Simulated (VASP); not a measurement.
Wanted: the native input for a VASP 6.6.1 run.

| Quantity | Value |
| --- | --- |
| Task | single point |
| Functional | r2SCAN |
| Potentials or basis | VASP PAW PBE potentials, release 64 (Pb_d, F) |
| Cutoff | 660 eV |
| k mesh | 8 × 8 × 8 |
| Occupations | gaussian, width 0.01 eV |
| Spin | no spin polarisation |
| Dipole correction | no |
| Further INCAR settings | ALGO = Normal; EDIFF = 1e-06; NBANDS = 21 |

PbF2:

```
Pb F
1.0
     0.00000    2.95700    2.94581
     2.94581    0.00000    2.94581
     2.94581    2.95700    0.00000
Pb F
1 2
Direct
  0.00000 0.00000 0.00000
  0.25000 0.25000 0.25000
  0.75000 0.75000 0.75000
```

This cell differs from its parent crystal: uniaxial y strain +0.4%.

One way to write it, as run:

POSCAR

```
PbF2
1.0
    0.0000000000      2.9570023551      2.9458082836
    2.9458082836      0.0000000000      2.9458082836
    2.9458082836      2.9570023551      0.0000000000
Pb F
1 2
Direct
    0.0000000000      0.0000000000      0.0000000000
    0.2500000000      0.2500000000      0.2500000000
    0.7500000000      0.7500000000      0.7500000000
```

INCAR.step1

```
  ALGO = Normal
  EDIFF = 1E-5
  ENCUT = 660
  GGA = PE
  GGA_COMPAT = False
  ISMEAR = 0
  LASPH = True
  LCHARG = False
  LREAL = False
  LWAVE = True
  NBANDS = 21
  NELM = 120
  PREC = Accurate
  SIGMA = 0.01
```

INCAR.step2

```
  ALGO = Normal
  EDIFF = 1E-6
  ENCUT = 660
  GGA_COMPAT = False
  ISIF = 2
  ISMEAR = 0
  ISTART = 1
  LASPH = True
  LCHARG = True
  LELF = True
  LMIXTAU = True
  LREAL = False
  LVHAR = True
  LWAVE = False
  METAGGA = R2SCAN
  NBANDS = 21
  NELM = 120
  PREC = Accurate
  SIGMA = 0.01
```

KPOINTS

```
k-points
0
Gamma
  8 8 8
```

Potentials or basis: VASP PAW PBE potentials, release 64 (Pb_d, F).

Run with:

```bash
$ cat potpaw_PBE.64/Pb_d/POTCAR potpaw_PBE.64/F/POTCAR > POTCAR
$ cp INCAR.step1 INCAR
$ mpirun -np 1 vasp_std > vasp.out
$ cp INCAR.step2 INCAR
$ mpirun -np 1 vasp_std > vasp.out
```

Results of the run:

The pressure is 0.7 GPa and the band gap on the k mesh is 4.92 eV (least direct gap 5.07 eV).

Caveat: the cell differs from its parent crystal (uniaxial y strain +0.4%); the PAW data sets were made with another functional, which shifts forces and pressure a little; spin-orbit coupling is left out, which moves the levels of the heavy elements.

Run time: 5.2 min on 1 thread of Oxide Virtual Turin-like Processor (shared host), peak memory 0.23 GiB.
